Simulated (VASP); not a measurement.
Write the native input for VASP 6.6.1 that does the following.

```yaml
Task: single point
Functional: PBE
Dispersion: D3(BJ)
Potentials_or_basis: VASP PAW PBE potentials, release 64 (Pd, S, Te)
Cutoff: 400 eV
k_mesh: 12 × 12 × 1
Occupations: gaussian, width 0.02 eV
Spin: no spin polarisation
Dipole_correction: yes
Further_INCAR_settings: ALGO = Normal; EDIFF = 1e-06; NBANDS = 18; NELMDL = -8
```

The structure of TePdS lies in POSCAR:

```
TePdS
1.0
    3.7442159392      0.0000000000      0.0000000000
   -1.8721079696      3.2425861206      0.0000000000
    0.0000000000      0.0000000000     32.0000000000
Pd S Te
1 1 1
Direct
    0.0000000000      0.0000000000      0.5030229005
    0.3333333333      0.6666666667      0.5402031447
    0.6666666667      0.3333333333      0.4567739547
```

These files were run (other wordings do the same):

INCAR

```
PREC = Accurate
ENCUT = 400
EDIFF = 1E-6
ISMEAR = 0
SIGMA = 0.02
LREAL = False
LASPH = True
NELM = 120
ALGO = Normal
ISIF = 2
LWAVE = False
LCHARG = False
LDIPOL = True
IDIPOL = 3
DIPOL = 0.5 0.5 0.500
GGA = PE
IVDW = 12
NBANDS = 18
GGA_COMPAT = False
NELMDL = -8
```

KPOINTS

```
Automatic mesh
0
Gamma
  12 12 1
```

Potentials or basis: VASP PAW PBE potentials, release 64 (Pd, S, Te).

The run is started by

```bash
$ cat potpaw_PBE.64/Pd/POTCAR potpaw_PBE.64/S/POTCAR potpaw_PBE.64/Te/POTCAR > POTCAR
$ mpirun -np 1 vasp_std > vasp.out
```

Results of the run:

| Item | Value |
| --- | --- |
| Largest force | 0.022 eV/Å |
| Band gap on the k mesh | 0.30 eV (least direct gap 0.99 eV) |
| Dispersion energy per atom | -0.297 eV |

Caveat: spin-orbit coupling is left out, which moves the levels of the heavy elements.

Wall time 3.7 min on 1 thread of Intel(R) Xeon(R) Processor (Emerald Rapids), on a shared host, peak memory 0.38 GiB.
